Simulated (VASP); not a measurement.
# Hg (C2/m) in VASP: single point with PBEsol+D3(BJ)

Aim: the single point of Hg with PBEsol+D3(BJ).

Everything below comes from runs of VASP 6.6.1. Logs are shortened: lines on timing, memory, paths and dates and some standing lists are left out, and cuts for length are marked.

### Step 1. The cell of the first run

The structure is monoclinic, space group C2/m (No. 12). The conventional cell has a = 4.249 Å, b = 5.345 Å, c = 3.583 Å, α = 90.00°, β = 126.18°, γ = 90.00°. Within 4.5 Å of Hg (site symmetry 2/m) lie 14 Hg at 3.41 to 4.25 Å.

### Step 2. Single point, PBEsol+D3(BJ)

Contents of INCAR:

```
SYSTEM = Hg
  PREC = Accurate
  ENCUT = 500
  EDIFF = 1E-6
  ISMEAR = 1
  SIGMA = 0.1
  LREAL = .FALSE.
  LASPH = .TRUE.
  NELM = 120
  ALGO = Normal
  ISIF = 2
  LWAVE = .FALSE.
  LCHARG = .FALSE.
  GGA = PS
  IVDW = 12
  NBANDS = 12
  GGA_COMPAT = .FALSE.
```

Contents of KPOINTS:

```
regular mesh
0
G
  11 11 11
  0 0 0
```

Contents of POSCAR:

```
Hg
1.0
    2.1243180000     -2.6725820000      0.0000000000
    2.1243180000      2.6725820000      0.0000000000
   -2.1151290000      0.0000000000      2.8921990000
Hg
1
Direct
    0.0000000000      0.0000000000      0.0000000000
```

Potentials or basis: VASP PAW PBE potentials, release 64 (Hg).

Run with:

```bash
cat potpaw_PBE.64/Hg/POTCAR > POTCAR
mpirun -np 1 vasp_std > vasp.out
```

OUTCAR:

```text
SYSTEM = Hg
   PREC = Accurate
   ENCUT = 500
   EDIFF = 1E-6
   ISMEAR = 1
   LREAL = .FALSE.
   LASPH = .TRUE.
   NELM = 120
   ISIF = 2
   GGA = PS
   IVDW = 12
 IVDW          = 12

 ion  position               nearest neighbor table
   1  0.000  0.000  0.000-

  LATTYP: Found a base centered monoclinic cell.
 ALAT       =     4.2486360000
 B/A-ratio  =     1.2580894198
 C/A-ratio  =     0.8433523671
 COS(beta)  =    -0.5903074535

  Lattice vectors:

 A1 = (   2.1243180000,  -2.6725820000,   0.0000000000)
 A2 = (   2.1243180000,   2.6725820000,   0.0000000000)
 A3 = (  -2.1151290000,   0.0000000000,   2.8921990000)

Analysis of symmetry for initial positions (statically):
=====================================================================
 Subroutine PRICEL returns:
 Original cell was already a primitive cell.

 Routine SETGRP: Setting up the symmetry group for a
 base centered monoclinic supercell.

 Subroutine GETGRP returns: Found  4 space group operations
 (whereof  4 operations were pure point group operations)
 out of a pool of  4 trial point group operations.

The static configuration has the point symmetry C_2h.

Analysis of symmetry for dynamics (positions and initial velocities):
=====================================================================
 Subroutine PRICEL returns:
 Original cell was already a primitive cell.

 Routine SETGRP: Setting up the symmetry group for a
 base centered monoclinic supercell.

 Subroutine GETGRP returns: Found  4 space group operations
 (whereof  4 operations were pure point group operations)
 out of a pool of  4 trial point group operations.

The dynamic configuration has the point symmetry C_2h.

 Subroutine INISYM returns: Found  4 space group operations
 (whereof  4 operations are pure point group operations),
 and found     1 'primitive' translations

----------------------------------------------------------------------------------------

                                     Primitive cell

  volume of cell :      32.8404

  direct lattice vectors                    reciprocal lattice vectors
     2.124318000 -2.672582000  0.000000000     0.235369657 -0.187084999  0.172131028
     2.124318000  2.672582000  0.000000000     0.235369657  0.187084999  0.172131028
    -2.115129000  0.000000000  2.892199000     0.000000000  0.000000000  0.345757674

  length of vectors
     3.414003736  3.414003736  3.583097228     0.346451675  0.346451675  0.345757674

  position of ions in fractional coordinates (direct lattice)
     0.000000000  0.000000000  0.000000000

  ion indices of the primitive-cell ions
   primitive index   ion index
                 1           1

----------------------------------------------------------------------------------------

 KPOINTS: regular mesh

Automatic generation of k-mesh.
 Grid dimensions read from file:
 generate k-points for:   11   11   11

 Generating k-lattice:

  Cartesian coordinates                     Fractional coordinates (reciprocal lattice)
     0.021397242 -0.017007727  0.015648275     0.090909091  0.000000000  0.000000000
     0.021397242  0.017007727  0.015648275     0.000000000  0.090909091  0.000000000
     0.000000000  0.000000000  0.031432516     0.000000000  0.000000000  0.090909091

  Length of vectors
     0.031495607  0.031495607  0.031432516

  Shift w.r.t. Gamma in fractional coordinates (k-lattice)
     0.000000000  0.000000000  0.000000000

 Subroutine IBZKPT returns following result:
 ===========================================

 Found    366 irreducible k-points:

 Following reciprocal coordinates:
            Coordinates               Weight
  0.000000  0.000000  0.000000      1.000000
  0.090909  0.000000  0.000000      4.000000
  0.181818  0.000000 -0.000000      4.000000
  0.272727  0.000000  0.000000      4.000000
  0.363636  0.000000 -0.000000      4.000000
  0.454545 -0.000000  0.000000      4.000000
[... 16 lines left out ...]
 -0.272727  0.181818  0.000000      4.000000
 -0.181818  0.181818  0.000000      2.000000
 [... further k-points ...]
   k-points           NKPTS =    366   k-points in BZ     NKDIM =    366   number of bands    NBANDS=     12
   number of dos      NEDOS =    301   number of ions     NIONS =      1
   total plane-waves  NPLWV =  21952
   dimension x,y,z NGX =    28 NGY =   28 NGZ =   28
   dimension x,y,z NGXF=    56 NGYF=   56 NGZF=   56
   ions per type =               1
   NGX,Y,Z   is equivalent  to a cutoff of  13.63, 13.63, 12.99 a.u.
   NGXF,Y,Z  is equivalent  to a cutoff of  27.27, 27.27, 25.98 a.u.
 SYSTEM =  Hg
   PREC   = accura    normal or accurate (medium, high low for compatibility)
   ISTART =      0    job   : 0-new  1-cont  2-samecut
   ICHARG =      2    charge: 1-file 2-atom 10-const
   ISPIN  =      1    spin polarized calculation?
   LNONCOLLINEAR =      F non collinear calculations
   LSORBIT =      F    spin-orbit coupling
   LASPH  =      T    aspherical Exc in radial PAW
   ENCUT  =  500.0 eV  36.75 Ry    6.06 a.u.   6.22  6.22  6.53*2*pi/ulx,y,z
   NELM   =    120;   NELMIN=  2; NELMDL= -5     # of ELM steps
   EDIFF  = 0.1E-05   stopping-criterion for ELM
   LREAL  =      F    real-space projection
   EDIFFG = 0.1E-04   stopping-criterion for IOM
   NSW    =      0    number of steps for IOM
   IBRION =     -1    ionic relax: 0-MD 1-quasi-New 2-CG
   NFREE  =      0    steps in history (QN), initial steepest desc. (CG)
   ISIF   =      2    stress and relaxation
   ISYM   =      2    0-nonsym 1-usesym 2-fastsym
   POTIM  = 0.5000    time-step for ionic-motion
   TEBEG  =    0.0;   TEEND  =   0.0 temperature during run
   PSTRESS=    0.0 pullay stress
   NELECT =      12.0000    total number of electrons
   NUPDOWN=      -1.0000    fix difference up-down
   EMIN   =  10.00;   EMAX   =-10.00  energy-range for DOS
   EFERMI =   0.00;   METHOD = LEGACY
   ISMEAR =     1;   SIGMA  =   0.10  broadening in eV -4-tet -1-fermi 0-gaus
   EFERMI_NEDOS =   21; number of points for ismear=-14 and -15
   IALGO  =     38    algorithm
   IMIX   =      4    mixing-type and parameters
     AMIX     =   0.40;   BMIX     =  1.00
     AMIX_MAG =   1.60;   BMIX_MAG =  1.00
  volume/ion in A,a.u.               =      32.84       221.62
  Fermi-wavevector in a.u.,A,eV,Ry     =   1.170395  2.211725 18.637583  1.369824
  Thomas-Fermi vector in A             =   2.306854
   LORBIT       =      0    0 simple, 1 ext, 2 COOP (PROOUT), +10 PAW based schemes
   GGA     = PS    functional components
   LHFCALC =     F    Hartree Fock is set to
   AEXX    =    0.0000 exact exchange contribution
   IVDW    =    12    specifies the selected vdW correction
   LEPSILON=     F    determine dielectric tensor
   LRPA    =     F    only Hartree local field effects (RPA)
 non-spin polarized calculation
 Methfessel and Paxton  Order N= 1 SIGMA  =   0.10
  energy-cutoff  :      500.00
  volume of cell :       32.84
 maximum number of plane-waves:       849
 NGX is ok and might be reduce to    28

 number of electron      11.9999998 magnetization

 Free energy of the ion-electron system (eV)
  ---------------------------------------------------
  ext. energy  EPLUGINS =         0.00000000
  ---------------------------------------------------
  free energy    TOTEN  =        -0.42050621 eV

  energy without entropy =       -0.42056755  energy(sigma->0) =       -0.42052666

 E-fermi :   0.3459     XC(G=0):  -9.3091

 val. band max:        0.3123678459   @ k =   0.4545   0.0909   0.4545
 cond. band min:       0.4479210354   @ k =  -0.4545   0.4545   0.3636
 fundamental gap:      0.1355531895
 Fermi energy:         0.3458898292

 k-point     1 :       0.0000    0.0000    0.0000
  band No.  band energies     occupation
      1      -6.4078      2.00000
      2      -5.9827      2.00000
      3      -5.7644      2.00000
      4      -5.7377      2.00000
      5      -5.4246      2.00000
      6      -5.3045      2.00000
      7      12.2043      0.00000
      8      12.3927      0.00000
      9      12.7648      0.00000
     10      13.8494      0.00000
     11      14.1321      0.00000
     12      16.2773      0.00000

 k-point     2 :       0.0909    0.0000    0.0000
  band No.  band energies     occupation
      1      -6.2533      2.00000
      2      -5.9519      2.00000
      3      -5.7693      2.00000
      4      -5.7026      2.00000
      5      -5.4338      2.00000
      6      -5.3163      2.00000
      7      10.7070      0.00000
      8      11.7803      0.00000
      9      12.4197      0.00000
     10      13.5214      0.00000
     11      13.9994      0.00000
     12      15.7434      0.00000

 k-point     3 :       0.1818    0.0000   -0.0000
  band No.  band energies     occupation
      1      -6.0608      2.00000
      2      -5.8423      2.00000
      3      -5.6391      2.00000
      4      -5.5266      2.00000
      5      -5.4349      2.00000
      6      -5.3388      2.00000
      7       7.9037      0.00000
      8      10.6730      0.00000
      9      11.8118      0.00000
     10      13.0111      0.00000
     11      14.2696      0.00000
     12      15.0267      0.00000

 k-point     4 :       0.2727    0.0000    0.0000
  band No.  band energies     occupation
      1      -6.0750      2.00000
      2      -5.9083      2.00000
      3      -5.4640      2.00000
      4      -5.4066      2.00000
      5      -5.3455      2.00000
      6      -4.6754      2.00000
      7       5.1508      0.00000
      8       9.5645      0.00000
      9      11.0947      0.00000
     10      12.5658      0.00000
     11      14.4651      0.00000
     12      15.0019      0.00000

 k-point     5 :       0.3636    0.0000   -0.0000
  band No.  band energies     occupation
      1      -6.1332      2.00000
      2      -5.9741      2.00000
      3      -5.4688      2.00000
      4      -5.3438      2.00000
      5      -5.1989      2.00000
      6      -3.4437      2.00000
      7       2.6474      0.00000
      8       8.7053      0.00000
      9      10.5091      0.00000
     10      12.2800      0.00000
     11      14.1881      0.00000
     12      15.7723      0.00000
[... 228 lines left out ...]
      1      -6.0047      2.00000
      2      -5.8690      2.00000
      3      -5.5282      2.00000
      4      -5.4411      2.00000
      5      -5.2483      2.00000
      6      -2.6457      2.00000
      7       2.6472      0.00000
      8       6.7693      0.00000
      9       8.6253      0.00000
     10      13.5473      0.00000
     11      13.6792      0.00000
     12      17.6851      0.00000

 k-point    22 :      -0.3636    0.1818    0.0000
  band No.  band energies     occupation
      1      -5.9538      2.00000
      2      -5.8269      2.00000
      3      -5.5731      2.00000
      4      -5.4844      2.00000
      5      -5.3232      2.00000
      6      -3.8848      2.00000
      7       4.8816      0.00000
      8       7.8204      0.00000
      9       9.1262      0.00000
     10      12.9639      0.00000
     11      13.8920      0.00000
     12      15.7780      0.00000

 k-point    23 :      -0.2727    0.1818    0.0000
  band No.  band energies     occupation
      1      -5.8925      2.00000
      2      -5.8204      2.00000
      3      -5.6532      2.00000
      4      -5.4581      2.00000
      5      -5.3884      2.00000
      6      -4.8516      2.00000
      7       7.2830      0.00000
      8       9.1738      0.00000
      9       9.8269      0.00000
     10      12.5536      0.00000
     11      13.7988      0.00000
     12      14.4276      0.00000

 k-point    24 :      -0.1818    0.1818    0.0000
  band No.  band energies     occupation
      1      -5.8572      2.00000
      2      -5.8352      2.00000
      3      -5.7119      2.00000
      4      -5.5335      2.00000
      5      -5.4124      2.00000
      6      -5.3636      2.00000
      7       9.3765      0.00000
      8      10.2334      0.00000
      9      10.6719      0.00000
     10      12.5284      0.00000
     11      13.0937      0.00000
     12      14.4639      0.00000

 [... further k-points ...]

------------------------ aborting loop because EDIFF is reached ----------------------------------------

 Edisp (eV)   -0.29854

 E8    (eV) :    -0.2017

  FORCE on cell =-STRESS in cart. coord.  units (eV):
  Direction    XX          YY          ZZ          XY          YZ          ZX
  --------------------------------------------------------------------------------------
  -------------------------------------------------------------------------------------
  Total      -0.98246    -0.93473    -0.97045     0.00000     0.00000    -0.00013
  in kB     -47.93095   -45.60235   -47.34501     0.00000     0.00000    -0.00653
  external pressure =      -46.96 kB  Pullay stress =        0.00 kB

 VOLUME and BASIS-vectors are now :
 -----------------------------------------------------------------------------
  energy-cutoff  :      500.00
  volume of cell :       32.84
      direct lattice vectors                 reciprocal lattice vectors
     2.124318000 -2.672582000  0.000000000     0.235369657 -0.187084999  0.172131028
     2.124318000  2.672582000  0.000000000     0.235369657  0.187084999  0.172131028
    -2.115129000  0.000000000  2.892199000     0.000000000  0.000000000  0.345757674

 POSITION                                       TOTAL-FORCE (eV/Angst)
 -----------------------------------------------------------------------------------
      0.00000      0.00000      0.00000        -0.000000      0.000000      0.000000
 -----------------------------------------------------------------------------------
    total drift:                               -0.000000      0.000000     -0.000000

  FREE ENERGIE OF THE ION-ELECTRON SYSTEM (eV)
  ---------------------------------------------------
  free  energy   TOTEN  =        -0.7190485087 eV

  energy  without entropy=       -0.7191098493  energy(sigma->0) =       -0.71906896
```

Wall time 78 s (1 thread of Intel Xeon 8481C, shared host); peak memory 0.27 GiB.

What came out:

| Item | Value |
| --- | --- |
| Free energy | -0.7190 eV |
| Pressure | -4.7 GPa |
| Band gap on the k mesh | zero (bands 6 and 7 overlap by 0.83 eV) |
| Dispersion energy per atom | -0.299 eV |

Caveat: three body term missing; the cell stands under tension; the PAW data sets were made with another functional, which shifts forces and pressure a little; spin-orbit coupling is left out, which moves the levels of the heavy elements.

The gap in the log of VASP goes by the Fermi energy; the results here count the filled bands.